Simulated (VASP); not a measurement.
Wanted: the native input for a VASP 6.6.1 run.

```yaml
Task: single point
Functional: r2SCAN
Potentials_or_basis: VASP PAW PBE potentials, release 64 (Ru_pv, Si)
Cutoff: 550 eV
k_mesh: 9 × 9 × 9
Occupations: fermi-dirac, width 0.05 eV
Spin: no spin polarisation
Dipole_correction: no
Further_INCAR_settings: ALGO = Normal; EDIFF = 1e-06; NBANDS = 16
```

The system is SiRu.

```
Ru Si
1.0
     2.95450    0.00000    0.00000
     0.00000    2.95450    0.00000
     0.00000    0.00000    2.95450
Ru Si
1 1
Direct
  0.00000 0.00000 0.00000
  0.50000 0.50000 0.50000
```

One way to write it, as run:

POSCAR

```
SiRu
1.0
    2.9544985242      0.0000000000      0.0000000000
    0.0000000000      2.9544985242      0.0000000000
    0.0000000000      0.0000000000      2.9544985242
Ru Si
1 1
Direct
    0.0000000000      0.0000000000      0.0000000000
    0.5000000000      0.5000000000      0.5000000000
```

INCAR.step1

```
SYSTEM = SiRu
PREC = Accurate ; ENCUT = 550
ISMEAR = -1 ; SIGMA = 0.05
LREAL = .FALSE. ; LASPH = .TRUE.
NELM = 120 ; NBANDS = 16
GGA = PE ; ALGO = Normal
EDIFF = 1E-5 ; LWAVE = .TRUE.
LCHARG = .FALSE. ; GGA_COMPAT = .FALSE.
```

INCAR.step2

```
SYSTEM = SiRu
PREC = Accurate ; ENCUT = 550
EDIFF = 1E-6 ; ISMEAR = -1
SIGMA = 0.05 ; LREAL = .FALSE.
LASPH = .TRUE. ; NELM = 120
ALGO = Normal ; ISIF = 2
LWAVE = .FALSE. ; LCHARG = .TRUE.
METAGGA = R2SCAN ; LMIXTAU = .TRUE.
LELF = .TRUE. ; LVHAR = .TRUE.
NBANDS = 16 ; ISTART = 1
GGA_COMPAT = .FALSE.
```

KPOINTS

```
regular mesh
0
G
  9 9 9
  0 0 0
```

Potentials or basis: VASP PAW PBE potentials, release 64 (Ru_pv, Si).

The run is started by

```console
$ cat potpaw_PBE.64/Ru_pv/POTCAR potpaw_PBE.64/Si/POTCAR > POTCAR
$ cp INCAR.step1 INCAR
$ mpirun -np 1 vasp_std > vasp.out
$ cp INCAR.step2 INCAR
$ mpirun -np 1 vasp_std > vasp.out
```

Results of the run:

The pressure is -9.7 GPa. The band gap on the k mesh is zero (bands 9 and 10 overlap by 0.39 eV).

Caveat: the cell stands under tension; the PAW data sets were made with another functional, which shifts forces and pressure a little.

Wall time 49 s on 1 thread of AMD EPYC 7R43 64-Core Processor (Zen 3) (shared host), peak memory 0.12 GiB.
